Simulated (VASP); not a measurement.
# Ta2N (P-31m) in VASP: single point with PBE+D3(BJ)

Aim: the single point of Ta2N with PBE+D3(BJ).

Everything below comes from runs of VASP 6.6.1. Logs are shortened: lines on timing, memory, paths and dates and some standing lists are left out, and cuts for length are marked.

## Step 1: The cell of the first run

Symmetry: P-31m, No. 162, trigonal system. Conventional cell: a = 5.273 Å, b = 5.273 Å, c = 4.921 Å, α = 90.00°, β = 90.00°, γ = 120.00°. Ta (site symmetry m) has 3 N at 2.14 to 2.15 Å within 2.8 Å. N (site symmetry 32) has 6 Ta at 2.15 Å within 2.9 Å. Within 2.8 Å of N (site symmetry -3m) lie 6 Ta at 2.14 Å.

## Step 2: Single point, PBE+D3(BJ)

Contents of INCAR:

```
ALGO = Normal
EDIFF = 1E-6
ENCUT = 520
GGA = PE
ISIF = 2
ISMEAR = 0
IVDW = 12
LASPH = T
LCHARG = F
LREAL = F
LWAVE = F
NBANDS = 50
NELM = 100
PREC = Accurate
SIGMA = 0.1
```

Contents of KPOINTS:

```
k-points
0
Gamma
  12 12 8
```

Contents of POSCAR:

```
Ta2N
1.0
    5.2728726495     -0.0000000029      0.0000000000
   -2.6364363222      4.5664416668      0.0000000000
    0.0000000000      0.0000000000      4.9210273963
Ta N
6 3
Direct
    0.6665937791      0.6665937791      0.7532995955
    0.0000000000      0.3334062209      0.7532995955
    0.3334062209      0.0000000000      0.7532995955
    0.3334062209      0.3334062209      0.2467004045
    0.0000000000      0.6665937791      0.2467004045
    0.6665937791      0.0000000000      0.2467004045
    0.6666666667      0.3333333333      0.5000000000
    0.3333333333      0.6666666667      0.5000000000
    0.0000000000      0.0000000000      0.0000000000
```

Potentials or basis: VASP PAW PBE potentials, release 64 (Ta_pv, N).

The run is started by

```
$ cat potpaw_PBE.64/Ta_pv/POTCAR potpaw_PBE.64/N/POTCAR > POTCAR
$ mpirun -np 1 vasp_std > vasp.out
```

OUTCAR:

```text
EDIFF = 1E-6
   ENCUT = 520
   GGA = PE
   ISIF = 2
   ISMEAR = 0
   IVDW = 12
   LASPH = T
   LREAL = F
   NELM = 100
   PREC = Accurate
 IVDW          = 12

 ion  position               nearest neighbor table
   1  0.667  0.667  0.753-   9 2.14   7 2.15   8 2.15   4 3.00   6 3.00   5 3.00   3 3.04   3 3.04
                             2 3.04   2 3.04   2 3.04   3 3.04   4 3.05   6 3.05   5 3.05
   2  0.000  0.333  0.753-   9 2.14   7 2.15   8 2.15   5 3.00   6 3.00   4 3.00   3 3.04   1 3.04
                             3 3.04   1 3.04   1 3.04   3 3.04   5 3.05   6 3.05   4 3.05
   3  0.333  0.000  0.753-   9 2.14   8 2.15   7 2.15   6 3.00   4 3.00   5 3.00   1 3.04   2 3.04
                             1 3.04   2 3.04   2 3.04   1 3.04   6 3.05   4 3.05   5 3.05
   4  0.333  0.333  0.247-   9 2.14   8 2.15   7 2.15   1 3.00   3 3.00   2 3.00   6 3.04   6 3.04
                             5 3.04   5 3.04   5 3.04   6 3.04   1 3.05   3 3.05   2 3.05
   5  0.000  0.667  0.247-   9 2.14   8 2.15   7 2.15   2 3.00   3 3.00   1 3.00   6 3.04   4 3.04
                             6 3.04   4 3.04   4 3.04   6 3.04   2 3.05   3 3.05   1 3.05
   6  0.667  0.000  0.247-   9 2.14   7 2.15   8 2.15   3 3.00   1 3.00   2 3.00   4 3.04   5 3.04
                             4 3.04   5 3.04   5 3.04   4 3.04   3 3.05   1 3.05   2 3.05
   7  0.667  0.333  0.500-   6 2.15   2 2.15   3 2.15   5 2.15   1 2.15   4 2.15
   8  0.333  0.667  0.500-   3 2.15   5 2.15   6 2.15   2 2.15   4 2.15   1 2.15
   9  0.000  0.000  0.000-   2 2.14   5 2.14   4 2.14   1 2.14   3 2.14   6 2.14

  LATTYP: Found a hexagonal cell.
 ALAT       =     5.2728726495
 C/A-ratio  =     0.9332725676

  Lattice vectors:

 A1 = (   5.2728726495,  -0.0000000029,   0.0000000000)
 A2 = (  -2.6364363222,   4.5664416668,   0.0000000000)
 A3 = (   0.0000000000,   0.0000000000,   4.9210273963)

Analysis of symmetry for initial positions (statically):
=====================================================================
 Subroutine PRICEL returns:
 Original cell was already a primitive cell.

 Routine SETGRP: Setting up the symmetry group for a
 hexagonal supercell.

 Subroutine GETGRP returns: Found 12 space group operations
 (whereof 12 operations were pure point group operations)
 out of a pool of 24 trial point group operations.

The static configuration has the point symmetry D_3d.

Analysis of symmetry for dynamics (positions and initial velocities):
=====================================================================
 Subroutine PRICEL returns:
 Original cell was already a primitive cell.

 Routine SETGRP: Setting up the symmetry group for a
 hexagonal supercell.

 Subroutine GETGRP returns: Found 12 space group operations
 (whereof 12 operations were pure point group operations)
 out of a pool of 24 trial point group operations.

The dynamic configuration has the point symmetry D_3d.

 Subroutine INISYM returns: Found 12 space group operations
 (whereof 12 operations are pure point group operations),
 and found     1 'primitive' translations

----------------------------------------------------------------------------------------

                                     Primitive cell

  volume of cell :     118.4898

  direct lattice vectors                    reciprocal lattice vectors
     5.272872650 -0.000000003  0.000000000     0.189649944  0.109494446  0.000000000
    -2.636436322  4.566441667  0.000000000     0.000000000  0.218988892  0.000000000
     0.000000000  0.000000000  4.921027396     0.000000000  0.000000000  0.203209598

  length of vectors
     5.272872650  5.272872649  4.921027396     0.218988892  0.218988892  0.203209598

  position of ions in fractional coordinates (direct lattice)
     0.666593779  0.666593779  0.753299596
     0.000000000  0.333406221  0.753299596
     0.333406221  1.000000000  0.753299596
     0.333406221  0.333406221  0.246700404
     0.000000000  0.666593779  0.246700404
     0.666593779  1.000000000  0.246700404
     0.666666667  0.333333333  0.500000000
     0.333333333  0.666666667  0.500000000
     0.000000000  0.000000000  0.000000000

  ion indices of the primitive-cell ions
   primitive index   ion index
                 1           1
                 2           2
                 3           3
                 4           4
                 5           5
                 6           6
                 7           7
                 8           8
                 9           9

----------------------------------------------------------------------------------------

 KPOINTS: k-points

Automatic generation of k-mesh.
 Grid dimensions read from file:
 generate k-points for:   12   12    8

 Generating k-lattice:

  Cartesian coordinates                     Fractional coordinates (reciprocal lattice)
     0.015804162  0.009124537  0.000000000     0.083333333  0.000000000  0.000000000
     0.000000000  0.018249074  0.000000000    -0.000000000  0.083333333  0.000000000
     0.000000000  0.000000000  0.025401200     0.000000000  0.000000000  0.125000000

  Length of vectors
     0.018249074  0.018249074  0.025401200

  Shift w.r.t. Gamma in fractional coordinates (k-lattice)
     0.000000000  0.000000000  0.000000000

 Subroutine IBZKPT returns following result:
 ===========================================

 Found    131 irreducible k-points:

 Following reciprocal coordinates:
            Coordinates               Weight
  0.000000  0.000000  0.000000      1.000000
  0.083333  0.000000  0.000000      6.000000
  0.166667  0.000000  0.000000      6.000000
  0.250000  0.000000  0.000000      6.000000
  0.333333  0.000000  0.000000      6.000000
  0.416667 -0.000000  0.000000      6.000000
[... 16 lines left out ...]
  0.250000  0.000000  0.125000     12.000000
  0.333333  0.000000  0.125000     12.000000
 [... further k-points ...]
   k-points           NKPTS =    131   k-points in BZ     NKDIM =    131   number of bands    NBANDS=     50
   number of dos      NEDOS =    301   number of ions     NIONS =      9
   total plane-waves  NPLWV =  64000
   dimension x,y,z NGX =    40 NGY =   40 NGZ =   40
   dimension x,y,z NGXF=    80 NGYF=   80 NGZF=   80
   ions per type =               6   3
   NGX,Y,Z   is equivalent  to a cutoff of  12.61, 12.61, 13.51 a.u.
   NGXF,Y,Z  is equivalent  to a cutoff of  25.22, 25.22, 27.03 a.u.
 SYSTEM =  unknown system
   PREC   = accura    normal or accurate (medium, high low for compatibility)
   ISTART =      0    job   : 0-new  1-cont  2-samecut
   ICHARG =      2    charge: 1-file 2-atom 10-const
   ISPIN  =      1    spin polarized calculation?
   LNONCOLLINEAR =      F non collinear calculations
   LSORBIT =      F    spin-orbit coupling
   LASPH  =      T    aspherical Exc in radial PAW
   ENCUT  =  520.0 eV  38.22 Ry    6.18 a.u.   9.80  9.80  9.15*2*pi/ulx,y,z
   NELM   =    100;   NELMIN=  2; NELMDL= -5     # of ELM steps
   EDIFF  = 0.1E-05   stopping-criterion for ELM
   LREAL  =      F    real-space projection
[... 7 lines left out ...]
   TEBEG  =    0.0;   TEEND  =   0.0 temperature during run
   PSTRESS=    0.0 pullay stress
   NELECT =      81.0000    total number of electrons
   NUPDOWN=      -1.0000    fix difference up-down
   EMIN   =  10.00;   EMAX   =-10.00  energy-range for DOS
   EFERMI =   0.00;   METHOD = LEGACY
   ISMEAR =     0;   SIGMA  =   0.10  broadening in eV -4-tet -1-fermi 0-gaus
   EFERMI_NEDOS =   21; number of points for ismear=-14 and -15
   IALGO  =     38    algorithm
   IMIX   =      4    mixing-type and parameters
     AMIX     =   0.40;   BMIX     =  1.00
     AMIX_MAG =   1.60;   BMIX_MAG =  1.00
  volume/ion in A,a.u.               =      13.17        88.85
  Fermi-wavevector in a.u.,A,eV,Ry     =   1.442147  2.725263 28.297231  2.079788
  Thomas-Fermi vector in A             =   2.560700
   LORBIT       =      0    0 simple, 1 ext, 2 COOP (PROOUT), +10 PAW based schemes
   GGA     = PE    functional components
   LHFCALC =     F    Hartree Fock is set to
   AEXX    =    0.0000 exact exchange contribution
   IVDW    =    12    specifies the selected vdW correction
   LEPSILON=     F    determine dielectric tensor
   LRPA    =     F    only Hartree local field effects (RPA)
 non-spin polarized calculation
 Gauss-broadening in eV      SIGMA  =   0.10
  energy-cutoff  :      520.00
  volume of cell :      118.49
 maximum number of plane-waves:      3208
   NGX = 19   NGY = 19   NGZ = 19

 number of electron      81.0000001 magnetization

 Free energy of the ion-electron system (eV)
  ---------------------------------------------------
  ext. energy  EPLUGINS =         0.00000000
  ---------------------------------------------------
  free energy    TOTEN  =      -104.09936764 eV

  energy without entropy =     -104.08577831  energy(sigma->0) =     -104.09257297

 E-fermi :   7.6196     XC(G=0): -13.0225

 val. band max:        7.6127373760   @ k =   0.3333   0.0000   0.0000
 cond. band min:       7.6222441627   @ k =  -0.2500  -0.4167   0.1250
 fundamental gap:      0.0095067867
 Fermi energy:         7.6195992823

 k-point     1 :       0.0000    0.0000    0.0000
  band No.  band energies     occupation
      1     -28.1356      2.00000
      2     -27.7469      2.00000
      3     -27.5771      2.00000
      4     -27.5771      2.00000
      5     -27.5543      2.00000
      6     -27.5543      2.00000
[... 42 lines left out ...]
     49      10.6293      0.00000
     50      11.2234      0.00000

 k-point     2 :       0.0833    0.0000    0.0000
  band No.  band energies     occupation
      1     -28.1288      2.00000
      2     -27.7554      2.00000
      3     -27.6033      2.00000
      4     -27.6012      2.00000
      5     -27.5598      2.00000
      6     -27.5332      2.00000
[... 42 lines left out ...]
     49      10.6986      0.00000
     50      10.8728      0.00000

 k-point     3 :       0.1667    0.0000    0.0000
  band No.  band energies     occupation
      1     -28.1086      2.00000
      2     -27.7747      2.00000
      3     -27.6370      2.00000
      4     -27.6237      2.00000
      5     -27.5869      2.00000
      6     -27.5059      2.00000
[... 42 lines left out ...]
     49      10.4398      0.00000
     50      10.9058      0.00000

 k-point     4 :       0.2500    0.0000    0.0000
  band No.  band energies     occupation
      1     -28.0769      2.00000
      2     -27.7959      2.00000
      3     -27.6560      2.00000
      4     -27.6292      2.00000
      5     -27.6177      2.00000
      6     -27.5050      2.00000
[... 999 lines left out ...]
 k-point    23 :       0.2500    0.0000    0.1250
  band No.  band energies     occupation
      1     -28.0567      2.00000
      2     -27.8228      2.00000
      3     -27.6957      2.00000
      4     -27.6531      2.00000
      5     -27.5705      2.00000
      6     -27.4966      2.00000
[... 42 lines left out ...]
     49      10.6637      0.00000
     50      10.9197      0.00000

 k-point    24 :       0.3333    0.0000    0.1250
  band No.  band energies     occupation
      1     -28.0293      2.00000
      2     -27.8345      2.00000
      3     -27.7002      2.00000
      4     -27.6558      2.00000
      5     -27.5703      2.00000
      6     -27.5306      2.00000
[... 42 lines left out ...]
     49      10.6496      0.00000
     50      11.1078      0.00000

 [... further k-points ...]

------------------------ aborting loop because EDIFF is reached ----------------------------------------

 Edisp (eV)   -4.78328

 E8    (eV) :    -2.3405

  FORCE on cell =-STRESS in cart. coord.  units (eV):
  Direction    XX          YY          ZZ          XY          YZ          ZX
  --------------------------------------------------------------------------------------
  -------------------------------------------------------------------------------------
  Total       0.37434     0.37434     0.33414     0.00000     0.00000    -0.00000
  in kB       5.06168     5.06168     4.51806     0.00000     0.00000    -0.00000
  external pressure =        4.88 kB  Pullay stress =        0.00 kB

 VOLUME and BASIS-vectors are now :
 -----------------------------------------------------------------------------
  energy-cutoff  :      520.00
  volume of cell :      118.49
      direct lattice vectors                 reciprocal lattice vectors
     5.272872650 -0.000000003  0.000000000     0.189649944  0.109494446  0.000000000
    -2.636436322  4.566441667  0.000000000     0.000000000  0.218988892  0.000000000
     0.000000000  0.000000000  4.921027396     0.000000000  0.000000000  0.203209598

 POSITION                                       TOTAL-FORCE (eV/Angst)
 -----------------------------------------------------------------------------------
      1.75743      3.04396      3.70701         0.004913      0.008509      0.023422
     -0.87900      1.52248      3.70701         0.004913     -0.008509      0.023422
      1.75801     -0.00000      3.70701        -0.009825      0.000000      0.023422
      0.87900      1.52248      1.21402        -0.004913     -0.008509     -0.023422
     -1.75743      3.04396      1.21402        -0.004913      0.008509     -0.023422
      3.51486     -0.00000      1.21402         0.009825     -0.000000     -0.023422
      2.63644      1.52215      2.46051        -0.000000      0.000000     -0.000000
      0.00000      3.04429      2.46051        -0.000000      0.000000     -0.000000
      0.00000      0.00000      0.00000        -0.000000      0.000000     -0.000000
 -----------------------------------------------------------------------------------
    total drift:                               -0.000000      0.000000     -0.000000

  FREE ENERGIE OF THE ION-ELECTRON SYSTEM (eV)
  ---------------------------------------------------
  free  energy   TOTEN  =      -108.8826435707 eV

  energy  without entropy=     -108.8690542311  energy(sigma->0) =     -108.87584890
```

It took 13 min on 1 thread of Intel Xeon Platinum 8488C (Sapphire Rapids), shared host; peak memory 0.64 GiB.

Results:

- Free energy: -108.8826 eV
- Pressure: 0.5 GPa
- Largest force: 0.025 eV/Å
- Band gap on the k mesh: zero (an odd number of electrons rules out a gap without spin polarisation)
- Dispersion energy per atom: -0.531 eV

Forces in eV/Å, atoms in the order of the input:
```
Ta   0.005  0.009  0.023
Ta   0.005 -0.009  0.023
Ta  -0.010  0.000  0.023
Ta  -0.005 -0.009 -0.023
Ta  -0.005  0.009 -0.023
Ta   0.010  0.000 -0.023
N    0.000  0.000  0.000
N    0.000  0.000  0.000
N    0.000  0.000  0.000
```

Caveat: spin-orbit coupling is left out, which moves the levels of the heavy elements.
